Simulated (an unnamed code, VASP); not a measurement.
**One calculation of HfO2, two programs**

```
CELL_PARAMETERS angstrom
3.24292 0.00000 0.00000
-1.62146 2.80845 0.00000
0.00000 0.00000 32.00000
ATOMIC_POSITIONS crystal
Hf 0.00000 0.00000 0.50000
O 0.33333 0.66667 0.53042
O 0.66667 0.33333 0.46958
```

Alike in both runs: functional PBE; dispersion D3(BJ); k mesh 9 × 9 × 1; occupations gaussian, width 0.1 eV; no spin polarisation.

The unnamed code relaxed the structure, and its values are those at the end. VASP's run is a single point on that final structure, the one shown.

|  | VASP | unnamed code |
| --- | --- | --- |
| version | VASP 6.6.1 | unnamed code |
| potentials or method | VASP PAW PBE potentials, release 64 (Hf_pv, O), cutoff 520 eV | scalar-relativistic, plane waves, PAW |
| valence electrons in the cell | 22 | 38 |

|  | VASP | unnamed code | unnamed code less VASP |
| --- | --- | --- | --- |
| gap on the k mesh at the Fermi level (eV) | 4.88 | 4.87 | -0.005 |
| least direct gap on the mesh (eV) | 5.08 | 5.08 | -0.002 |
| rms of the force components (eV/Å) | 0.098 | 0.000 | -0.0979 |

VASP's potentials hold 22 valence electrons a cell and the unnamed code's 38, so a difference there can come from the potentials and not from the codes.

Neither program's run includes spin-orbit coupling.

Time and hardware:

|  | unnamed code | VASP |
| --- | --- | --- |
| wall time | 87 s | not given |
| run on | 1 thread | 1 core |
| processor | Arm Neoverse N1 | Intel Xeon 6975P-C (Granite Rapids) |
| launch command | `dft run input.yaml --threads 1 --pin off --max-ram 3072MiB --backend cpu --events-out ev --progress --plain --runs-dir out` | `mpirun -np 1 vasp_std > vasp.out` |

Each time is that of a single run on a host shared with other jobs, which can slow it. The unnamed code's time covers its whole relaxation, of 8 steps. The unnamed code was a development build.
